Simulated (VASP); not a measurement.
Wanted: the native input for a VASP 6.6.1 run.

```yaml
Task: single point
Functional: PBE
Dispersion: D3(BJ)
Potentials_or_basis: VASP PAW PBE potentials, release 64 (Al, Cl, H)
Cutoff: 400 eV
k_mesh: 3 × 2 × 1
Occupations: gaussian, width 0.15 eV
Spin: no spin polarisation
Dipole_correction: no
Further_INCAR_settings: ALGO = Normal; EDIFF = 1e-06; NBANDS = 47; NELMDL = -8
```

The structure of Al18HCl lies in POSCAR:

```
Al18HCl
1.0
    5.7275650000      0.0000000000      0.0000000000
    4.2956740000      7.4403250000      0.0000000000
    0.0000000000      0.0000000000     15.6765370000
Al Cl H
18 1 1
Direct
    0.1666665958      0.1111111410      0.0637895984
    0.6666666831      0.1111111410      0.0637895984
    0.1666665712      0.4444444295      0.0637895984
    0.6666666585      0.4444444295      0.0637895984
    0.1666666204      0.7777778524      0.0637895984
    0.6666665331      0.7777778524      0.0637895984
   -0.1682506490      0.2227097607      0.2156334017
    0.3339225337      0.2211832144      0.2134619400
   -0.1684537982      0.5575632785      0.2133945144
    0.3321087065      0.5581761549      0.2144280972
   -0.1749845923      0.8912786740      0.2172750270
    0.3339632508      0.8909739830      0.2163722766
   -0.0187418703      0.0032098060      0.3659823595
    0.5130403329     -0.0142435982      0.4126759628
    0.0295481446      0.3002469650      0.3669879387
    0.4945028686      0.3354983821      0.3690604628
    0.0026258927      0.6774643581      0.3686186560
    0.4916121483      0.6708987847      0.3704795262
    0.4934403395     -0.0001339995      0.5510255868
   -0.1421871734      0.5374684574      0.3353259078
```

One way to write it, as run:

INCAR

```
SYSTEM = Al18HCl
PREC = Accurate
ENCUT = 400
EDIFF = 1E-6
ISMEAR = 0
SIGMA = 0.15
LREAL = .FALSE.
LASPH = .TRUE.
NELM = 120
ALGO = Normal
ISIF = 2
LWAVE = .FALSE.
LCHARG = .FALSE.
GGA = PE
IVDW = 12
NBANDS = 47
GGA_COMPAT = .FALSE.
NELMDL = -8
```

KPOINTS

```
regular mesh
0
G
  3 2 1
  0 0 0
```

Potentials or basis: VASP PAW PBE potentials, release 64 (Al, Cl, H).

Run with:

```bash
$ cat potpaw_PBE.64/Al/POTCAR potpaw_PBE.64/Cl/POTCAR potpaw_PBE.64/H/POTCAR > POTCAR
$ mpirun -np 1 vasp_std > vasp.out
```

It gave:

The largest force is 0.184 eV/Å. The band gap on the k mesh is zero (bands 31 and 32 overlap by 0.19 eV) and the dispersion energy per atom is -0.214 eV.

Caveat: the k points lie up to 0.42 Å⁻¹ apart; there is no dipole correction, which matters where the two faces differ.

Wall time 2.8 min on 1 thread of Intel Xeon 8481C (shared host), peak memory 0.54 GiB.
